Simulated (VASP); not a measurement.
# MnO (Fm-3m) in VASP: a series of runs

MnO is run at these levels: PBE+U; tasks: single point.

All numbers are computed with VASP 6.6.1; they aren't measurements. Logs are shortened: lines on timing, memory, paths and dates and some standing lists are left out, and cuts for length are marked.

### Step 1. The cell of the first run

Symmetry: Fm-3m, No. 225, cubic system. The conventional cell has a = 4.443 Å, b = 4.443 Å, c = 4.443 Å, α = 90.00°, β = 90.00°, γ = 90.00°. Mn (site symmetry m-3m) has 6 O at 2.22 Å within 2.9 Å. O (site symmetry m-3m) has 6 Mn at 2.22 Å within 2.9 Å.

### Step 2. Single point, PBE+U, collinear spin, ferromagnetic start

File INCAR:

```
SYSTEM = MnO
PREC = Accurate
ENCUT = 600
EDIFF = 1E-6
ISMEAR = -1
SIGMA = 0.3
LREAL = .False.
LASPH = .True.
NELM = 200
ALGO = Normal
ISIF = 2
LWAVE = .False.
LCHARG = .False.
ISPIN = 2
MAGMOM = 4.5 0
LORBIT = 11
LMAXMIX = 4
LDAU = .True.
LDAUTYPE = 2
LDAUL = 2 -1
LDAUU = 3.9 0
LDAUJ = 0 0
LDAUPRINT = 1
GGA = PE
NBANDS = 20
GGA_COMPAT = .False.
```

File KPOINTS:

```
regular mesh
0
Gamma
  8 8 8
  0 0 0
```

File POSCAR:

```
MnO
1.0
    0.0000000000      2.2215000000      2.2215000000
    2.2215000000      0.0000000000      2.2215000000
    2.2215000000      2.2215000000      0.0000000000
Mn O
1 1
Direct
    0.0000000000      0.0000000000      0.0000000000
    0.5000000000      0.5000000000      0.5000000000
```

Potentials or basis: VASP PAW PBE potentials, release 64 (Mn_pv, O).

The run is started by

```console
$ cat potpaw_PBE.64/Mn_pv/POTCAR potpaw_PBE.64/O/POTCAR > POTCAR
$ mpirun -np 1 vasp_std > vasp.out
```

OUTCAR:

```text
SYSTEM = MnO
   PREC = Accurate
   ENCUT = 600
   EDIFF = 1E-6
   ISMEAR = -1
   LREAL = .False.
   LASPH = .True.
   NELM = 200
   ISIF = 2
   ISPIN = 2
   LORBIT = 11
   GGA = PE

 ion  position               nearest neighbor table
   1  0.000  0.000  0.000-   2 2.22   2 2.22   2 2.22   2 2.22   2 2.22   2 2.22
   2  0.500  0.500  0.500-   1 2.22   1 2.22   1 2.22   1 2.22   1 2.22   1 2.22

  LATTYP: Found a face centered cubic cell.
 ALAT       =     4.4430000000

  Lattice vectors:

 A1 = (   0.0000000000,   2.2215000000,   2.2215000000)
 A2 = (   2.2215000000,   0.0000000000,   2.2215000000)
 A3 = (   2.2215000000,   2.2215000000,   0.0000000000)

Analysis of symmetry for initial positions (statically):
=====================================================================
 Subroutine PRICEL returns:
 Original cell was already a primitive cell.

 Routine SETGRP: Setting up the symmetry group for a
 face centered cubic supercell.

 Subroutine GETGRP returns: Found 48 space group operations
 (whereof 48 operations were pure point group operations)
 out of a pool of 48 trial point group operations.

The static configuration has the point symmetry O_h .

Analysis of symmetry for dynamics (positions and initial velocities):
=====================================================================
 Subroutine PRICEL returns:
 Original cell was already a primitive cell.

 Routine SETGRP: Setting up the symmetry group for a
 face centered cubic supercell.

 Subroutine GETGRP returns: Found 48 space group operations
 (whereof 48 operations were pure point group operations)
 out of a pool of 48 trial point group operations.

The dynamic configuration has the point symmetry O_h .

Analysis of structural, dynamic, and magnetic symmetry:
=====================================================================
 Subroutine PRICEL returns:
 Original cell was already a primitive cell.

 Routine SETGRP: Setting up the symmetry group for a
 face centered cubic supercell.

 Subroutine GETGRP returns: Found 48 space group operations
 (whereof 48 operations were pure point group operations)
 out of a pool of 48 trial point group operations.

The overall configuration has the point symmetry O_h .

 Subroutine INISYM returns: Found 48 space group operations
 (whereof 48 operations are pure point group operations),
 and found     1 'primitive' translations

----------------------------------------------------------------------------------------

                                     Primitive cell

  volume of cell :      21.9265

  direct lattice vectors                    reciprocal lattice vectors
     0.000000000  2.221500000  2.221500000    -0.225073149  0.225073149  0.225073149
     2.221500000  0.000000000  2.221500000     0.225073149 -0.225073149  0.225073149
     2.221500000  2.221500000  0.000000000     0.225073149  0.225073149 -0.225073149

  length of vectors
     3.141675429  3.141675429  3.141675429     0.389838129  0.389838129  0.389838129

  position of ions in fractional coordinates (direct lattice)
     0.000000000  0.000000000  0.000000000
     0.500000000  0.500000000  0.500000000

  ion indices of the primitive-cell ions
   primitive index   ion index
                 1           1
                 2           2

----------------------------------------------------------------------------------------

 KPOINTS: regular mesh

Automatic generation of k-mesh.
 Grid dimensions read from file:
 generate k-points for:    8    8    8

 Generating k-lattice:

  Cartesian coordinates                     Fractional coordinates (reciprocal lattice)
    -0.028134144  0.028134144  0.028134144     0.125000000  0.000000000  0.000000000
     0.028134144 -0.028134144  0.028134144     0.000000000  0.125000000  0.000000000
     0.028134144  0.028134144 -0.028134144     0.000000000  0.000000000  0.125000000

  Length of vectors
     0.048729766  0.048729766  0.048729766

  Shift w.r.t. Gamma in fractional coordinates (k-lattice)
     0.000000000  0.000000000  0.000000000

 Subroutine IBZKPT returns following result:
 ===========================================

 Found     29 irreducible k-points:

 Following reciprocal coordinates:
            Coordinates               Weight
  0.000000  0.000000  0.000000      1.000000
  0.125000  0.000000  0.000000      8.000000
  0.250000  0.000000  0.000000      8.000000
  0.375000  0.000000  0.000000      8.000000
  0.500000  0.000000  0.000000      4.000000
  0.125000  0.125000  0.000000      6.000000
[... 16 lines left out ...]
  0.500000  0.250000  0.125000     48.000000
 -0.375000  0.250000  0.125000     24.000000
 [... further k-points ...]
   k-points           NKPTS =     29   k-points in BZ     NKDIM =     29   number of bands    NBANDS=     20
   number of dos      NEDOS =    301   number of ions     NIONS =      2
   total plane-waves  NPLWV =  21952
   dimension x,y,z NGX =    28 NGY =   28 NGZ =   28
   dimension x,y,z NGXF=    56 NGYF=   56 NGZF=   56
   ions per type =               1   1
   NGX,Y,Z   is equivalent  to a cutoff of  14.82, 14.82, 14.82 a.u.
   NGXF,Y,Z  is equivalent  to a cutoff of  29.63, 29.63, 29.63 a.u.
 SYSTEM =  MnO
   PREC   = accura    normal or accurate (medium, high low for compatibility)
   ISTART =      0    job   : 0-new  1-cont  2-samecut
   ICHARG =      2    charge: 1-file 2-atom 10-const
   ISPIN  =      2    spin polarized calculation?
   LNONCOLLINEAR =      F non collinear calculations
   LSORBIT =      F    spin-orbit coupling
   LASPH  =      T    aspherical Exc in radial PAW
   ENCUT  =  600.0 eV  44.10 Ry    6.64 a.u.   6.27  6.27  6.27*2*pi/ulx,y,z
   NELM   =    200;   NELMIN=  2; NELMDL= -5     # of ELM steps
   EDIFF  = 0.1E-05   stopping-criterion for ELM
   LREAL  =      F    real-space projection
   EDIFFG = 0.1E-04   stopping-criterion for IOM
   NSW    =      0    number of steps for IOM
   IBRION =     -1    ionic relax: 0-MD 1-quasi-New 2-CG
   NFREE  =      0    steps in history (QN), initial steepest desc. (CG)
   ISIF   =      2    stress and relaxation
   ISYM   =      2    0-nonsym 1-usesym 2-fastsym
   POTIM  = 0.5000    time-step for ionic-motion
   TEBEG  =    0.0;   TEEND  =   0.0 temperature during run
   PSTRESS=    0.0 pullay stress
   NELECT =      19.0000    total number of electrons
   NUPDOWN=      -1.0000    fix difference up-down
   EMIN   =  10.00;   EMAX   =-10.00  energy-range for DOS
   EFERMI =   0.00;   METHOD = LEGACY
   ISMEAR =    -1;   SIGMA  =   0.30  broadening in eV -4-tet -1-fermi 0-gaus
   EFERMI_NEDOS =   21; number of points for ismear=-14 and -15
   IALGO  =     38    algorithm
   IMIX   =      4    mixing-type and parameters
     AMIX     =   0.40;   BMIX     =  1.00
     AMIX_MAG =   1.60;   BMIX_MAG =  1.00
  volume/ion in A,a.u.               =      10.96        73.98
  Fermi-wavevector in a.u.,A,eV,Ry     =   1.560761  2.949410 33.143447  2.435975
  Thomas-Fermi vector in A             =   2.663926
   LORBIT       =     11    0 simple, 1 ext, 2 COOP (PROOUT), +10 PAW based schemes
 LDA+U is selected, type is set to LDAUTYPE =  2
   angular momentum for each species LDAUL =     2   -1
   U (eV)           for each species LDAUU =   3.9  0.0
   J (eV)           for each species LDAUJ =   0.0  0.0
   GGA     = PE    functional components
   LHFCALC =     F    Hartree Fock is set to
   AEXX    =    0.0000 exact exchange contribution
   IVDW    =     0    specifies the selected vdW correction
   LEPSILON=     F    determine dielectric tensor
   LRPA    =     F    only Hartree local field effects (RPA)
 spin polarized calculation
  energy-cutoff  :      600.00
  volume of cell :       21.93
 maximum number of plane-waves:       745
 NGX is ok and might be reduce to    28

atom =   1  type =  1  l = 2

 onsite density matrix

spin component  1

  0.9405  0.0000 -0.0000 -0.0000  0.0000
  0.0000  0.9405 -0.0000 -0.0000  0.0000
 -0.0000 -0.0000  0.9745 -0.0000  0.0000
 -0.0000 -0.0000 -0.0000  0.9405  0.0000
  0.0000  0.0000  0.0000  0.0000  0.9745

spin component  2

  0.0205  0.0000 -0.0000 -0.0000 -0.0000
  0.0000  0.0205  0.0000  0.0000 -0.0000
 -0.0000  0.0000  0.0734  0.0000 -0.0000
 -0.0000  0.0000  0.0000  0.0205 -0.0000
 -0.0000 -0.0000 -0.0000 -0.0000  0.0734

 occupancies and eigenvectors

  o =  0.0205  v =  0.0000  0.0000  0.0000  0.0000  0.0000 -0.0345  0.9994 -0.0000  0.0040  0.0000      0.0000  0.0000  0.0000  0.0000  0.0000  0.0000  0.0000  0.0000  0.0000  0.0000
  o =  0.0205  v =  0.0000  0.0000  0.0000  0.0000  0.0000  0.9994  0.0345  0.0000  0.0036  0.0000      0.0000  0.0000  0.0000  0.0000  0.0000  0.0000  0.0000  0.0000  0.0000  0.0000
  o =  0.0205  v =  0.0000  0.0000  0.0000  0.0000  0.0000  0.0035  0.0042  0.0000 -1.0000 -0.0000      0.0000  0.0000  0.0000  0.0000  0.0000  0.0000  0.0000  0.0000  0.0000  0.0000
  o =  0.0734  v =  0.0000  0.0000  0.0000  0.0000  0.0000  0.0000  0.0000 -0.0286  0.0000 -0.9996      0.0000  0.0000  0.0000  0.0000  0.0000  0.0000  0.0000  0.0000  0.0000  0.0000
  o =  0.0734  v =  0.0000  0.0000  0.0000  0.0000  0.0000 -0.0000  0.0000  0.9996  0.0000 -0.0286      0.0000  0.0000  0.0000  0.0000  0.0000  0.0000  0.0000  0.0000  0.0000  0.0000
  o =  0.9405  v =  0.0000 -0.3053  0.0000 -0.9523 -0.0000  0.0000  0.0000  0.0000  0.0000  0.0000      0.0000  0.0000  0.0000  0.0000  0.0000  0.0000  0.0000  0.0000  0.0000  0.0000
  o =  0.9405  v =  0.0000  0.9523 -0.0000 -0.3053  0.0000  0.0000  0.0000  0.0000  0.0000  0.0000      0.0000  0.0000  0.0000  0.0000  0.0000  0.0000  0.0000  0.0000  0.0000  0.0000
  o =  0.9405  v =  1.0000  0.0000  0.0000  0.0000  0.0000  0.0000  0.0000  0.0000  0.0000  0.0000      0.0000  0.0000  0.0000  0.0000  0.0000  0.0000  0.0000  0.0000  0.0000  0.0000
  o =  0.9745  v =  0.0000  0.0000 -0.0045  0.0000 -1.0000  0.0000  0.0000  0.0000  0.0000  0.0000      0.0000  0.0000  0.0000  0.0000  0.0000  0.0000  0.0000  0.0000  0.0000  0.0000
  o =  0.9745  v =  0.0000  0.0000  1.0000 -0.0000 -0.0045  0.0000  0.0000  0.0000  0.0000  0.0000      0.0000  0.0000  0.0000  0.0000  0.0000  0.0000  0.0000  0.0000  0.0000  0.0000

 number of electron      18.9999998 magnetization       4.9871124

 Free energy of the ion-electron system (eV)
  ---------------------------------------------------
  ext. energy  EPLUGINS =         0.00000000
  ---------------------------------------------------
  free energy    TOTEN  =       -15.46694411 eV

  energy without entropy =      -15.43822612  energy(sigma->0) =      -15.45258511

 E-fermi :   7.7275     XC(G=0): -11.8152

 val. band max:        7.1407971048   @ k =   0.0000   0.0000   0.0000
 cond. band min:       8.1818908839   @ k =   0.5000   0.5000   0.0000
 fundamental gap:      1.0410937790
 Fermi energy:         7.7274720712

 spin component 1

 k-point     1 :       0.0000    0.0000    0.0000
  band No.  band energies     occupation
      1     -42.8359      1.00000
      2     -42.8359      1.00000
      3     -42.8359      1.00000
      4     -12.4437      1.00000
      5       2.7385      1.00000
      6       2.7385      1.00000
[... 12 lines left out ...]
     19      27.2971      0.00000
[... 513 lines left out ...]
      4     -11.4219      1.00000
      5      -0.1997      1.00000
      6       0.8488      1.00000
[... 12 lines left out ...]
     19      30.9077      0.00000
     20      32.2858      0.00000

 [... further k-points ...]

 spin component 2

 k-point     1 :       0.0000    0.0000    0.0000
  band No.  band energies     occupation
      1     -37.8879      1.00000
      2     -37.8879      1.00000
      3     -37.8879      1.00000
      4     -12.0704      1.00000
      5       4.4212      0.99998
      6       4.4212      0.99998
[... 12 lines left out ...]
     19      29.8275      0.00000
[... 513 lines left out ...]
      4     -11.0443      1.00000
      5       1.0571      1.00000
      6       2.6180      1.00000
[... 12 lines left out ...]
     19      32.9326      0.00000
     20      33.1053      0.00000

 [... further k-points ...]

------------------------ aborting loop because EDIFF is reached ----------------------------------------

  FORCE on cell =-STRESS in cart. coord.  units (eV):
  Direction    XX          YY          ZZ          XY          YZ          ZX
  --------------------------------------------------------------------------------------
  -------------------------------------------------------------------------------------
  Total        1.0471749      1.0471749      1.0471749      0.0000000      0.0000000     -0.0000000
  in kB       76.5175149     76.5175149     76.5175149      0.0000000      0.0000000     -0.0000000
  external PRESSURE =      76.5175149 kB  Pullay stress =       0.0000000 kB

 VOLUME and BASIS-vectors are now :
 -----------------------------------------------------------------------------
  energy-cutoff  :      600.00
  volume of cell :       21.93
      direct lattice vectors                 reciprocal lattice vectors
     0.000000000  2.221500000  2.221500000    -0.225073149  0.225073149  0.225073149
     2.221500000  0.000000000  2.221500000     0.225073149 -0.225073149  0.225073149
     2.221500000  2.221500000  0.000000000     0.225073149  0.225073149 -0.225073149

 POSITION                                       TOTAL-FORCE (eV/Angst)
 -----------------------------------------------------------------------------------
      0.00000      0.00000      0.00000         0.000000     -0.000000     -0.000000
      2.22150      2.22150      2.22150        -0.000000      0.000000      0.000000
 -----------------------------------------------------------------------------------
    total drift:                                0.000000      0.000000      0.000000

  FREE ENERGIE OF THE ION-ELECTRON SYSTEM (eV)
  ---------------------------------------------------
  free  energy   TOTEN  =       -15.4669441071 eV

  energy  without entropy=      -15.4382261211  energy(sigma->0) =      -15.45258511

 total charge

# of ion       s       p       d       tot
------------------------------------------
    1        0.209   6.184   4.959  11.352
    2        1.553   3.456   0.000   5.009
--------------------------------------------------
tot          1.762   9.640   4.959  16.361

 magnetization (x)

# of ion       s       p       d       tot
------------------------------------------
    1        0.034   0.027   4.552   4.613
    2        0.024   0.129   0.000   0.153
--------------------------------------------------
tot          0.058   0.155   4.552   4.766
```

It took 33 s on 1 thread of Intel Xeon 8481C, shared host; peak memory 0.18 GiB.

What came out:

```
Free energy                                           : -15.4669 eV
Pressure                                              : 7.7 GPa
Band gap on the k mesh                                : 0.21 eV (least direct gap 2.72 eV)
Net moment                                            : 4.99 μB per cell
Site moments                                          : Mn +4.61; O +0.15 μB
Valence electrons inside the program's atomic spheres : Mn 11.35; O 5.01
```

Levels at points of the mesh, in eV from the valence-band top:
Spin up:
| k point | band 10 | band 11 | band 12 | band 13 | band 14 | band 15 |
| --- | --- | --- | --- | --- | --- | --- |
| (0.00, 0.00, 0.00) | -2.81 | -2.81 | -2.81 | 0.21 | 14.62 | 16.35 |
| (0.50, 0.00, 0.00) | -2.55 | 0.00 | 0.00 | 4.17 | 8.49 | 12.54 |
| (0.50, 0.50, 0.00) | -3.13 | -3.13 | -3.00 | 5.64 | 8.65 | 10.41 |
Spin down:
| k point | band 3 | band 4 | band 5 | band 6 | band 7 | band 8 | band 9 | band 10 | band 11 | band 12 |
| --- | --- | --- | --- | --- | --- | --- | --- | --- | --- | --- |
| (0.00, 0.00, 0.00) | -44.81 | -19.00 | -2.50 | -2.50 | -2.50 | 1.58 | 3.16 | 3.16 | 3.16 | 3.76 |
| (0.50, 0.00, 0.00) | -44.82 | -18.02 | -6.48 | -3.71 | -3.71 | 4.26 | 4.56 | 4.56 | 5.26 | 5.90 |
| (0.50, 0.50, 0.00) | -44.84 | -18.00 | -5.63 | -3.50 | -3.50 | 1.26 | 4.42 | 4.48 | 5.09 | 5.09 |

Eigenvalues of the final occupation matrices:
| site | spin | trace | eigenvalues |
| --- | --- | --- | --- |
| site 1 d | 1 | 4.77 | 0.94 0.94 0.94 0.97 0.97 |
| site 1 d | 2 | 0.21 | 0.02 0.02 0.02 0.07 0.07 |

Caveat: the cell stands under pressure; so wide a smearing shifts energies and pressures; a cell with one magnetic atom can't hold antiferromagnetic order, which such compounds often take. A k mesh can miss the band edges.

### Step 3. Single point, PBE+U, collinear spin, ferromagnetic start

File INCAR:

```
PREC = Accurate ; ENCUT = 600
EDIFF = 1E-6 ; ISMEAR = 0
SIGMA = 0.05 ; LREAL = False
LASPH = True ; NELM = 200
ALGO = Normal ; ISIF = 2
LWAVE = False ; LCHARG = False
ISPIN = 2 ; MAGMOM = 4.5 0
LORBIT = 11 ; LMAXMIX = 4
LDAU = True ; LDAUTYPE = 2
LDAUL = 2 -1 ; LDAUU = 3.9 0
LDAUJ = 0 0 ; LDAUPRINT = 1
GGA = PE ; NBANDS = 20
GGA_COMPAT = False
```

File KPOINTS:

```
regular mesh
0
Gamma
  4 4 4
```

POSCAR is that of step 2.

Potentials or basis: VASP PAW PBE potentials, release 64 (Mn_pv, O).

The run is started by

```console
$ cat potpaw_PBE.64/Mn_pv/POTCAR potpaw_PBE.64/O/POTCAR > POTCAR
$ mpirun -np 1 vasp_std > vasp.out
```

Run time: 14 s. Hardware: 1 thread of Intel Xeon 8481C, shared host; peak memory 0.17 GiB.

Results (log left out):

```
Free energy                                           : -15.4425 eV
Pressure                                              : 7.8 GPa
Band gap on the k mesh                                : 0.21 eV (least direct gap 2.70 eV)
Net moment                                            : 5.00 μB per cell
Site moments                                          : Mn +4.62; O +0.16 μB
Valence electrons inside the program's atomic spheres : Mn 11.35; O 5.01
```

Levels at points of the mesh, in eV from the valence-band top:
Spin up:
| k point | band 8 | band 9 | band 10 | band 11 | band 12 | band 13 | band 14 | band 15 | band 16 | band 17 |
| --- | --- | --- | --- | --- | --- | --- | --- | --- | --- | --- |
| (0.00, 0.00, 0.00) | -3.86 | -3.86 | -2.80 | -2.80 | -2.80 | 0.21 | 14.61 | 16.35 | 16.35 | 16.35 |
| (0.50, 0.00, 0.00) | -3.38 | -3.38 | -2.55 | 0.00 | 0.00 | 4.16 | 8.49 | 12.53 | 12.53 | 18.72 |
| (0.50, 0.50, 0.00) | -3.88 | -3.47 | -3.13 | -3.13 | -3.02 | 5.63 | 8.66 | 10.40 | 14.41 | 14.41 |
Spin down:
| k point | band 3 | band 4 | band 5 | band 6 | band 7 | band 8 | band 9 | band 10 | band 11 | band 12 |
| --- | --- | --- | --- | --- | --- | --- | --- | --- | --- | --- |
| (0.00, 0.00, 0.00) | -44.80 | -18.98 | -2.49 | -2.49 | -2.49 | 1.58 | 3.17 | 3.17 | 3.17 | 3.76 |
| (0.50, 0.00, 0.00) | -44.81 | -18.00 | -6.47 | -3.70 | -3.70 | 4.27 | 4.57 | 4.57 | 5.25 | 5.91 |
| (0.50, 0.50, 0.00) | -44.83 | -17.98 | -5.62 | -3.49 | -3.49 | 1.26 | 4.42 | 4.48 | 5.10 | 5.10 |

Eigenvalues of the final occupation matrices:
| site | spin | trace | eigenvalues |
| --- | --- | --- | --- |
| site 1 d | 1 | 4.78 | 0.94 0.94 0.94 0.98 0.98 |
| site 1 d | 2 | 0.21 | 0.02 0.02 0.02 0.07 0.07 |

Caveat: the k points lie up to 0.61 Å⁻¹ apart; a cell with one magnetic atom can't hold antiferromagnetic order, which such compounds often take. A k mesh can miss the band edges.

The gap in the log of VASP goes by the Fermi energy; the results here count the filled bands.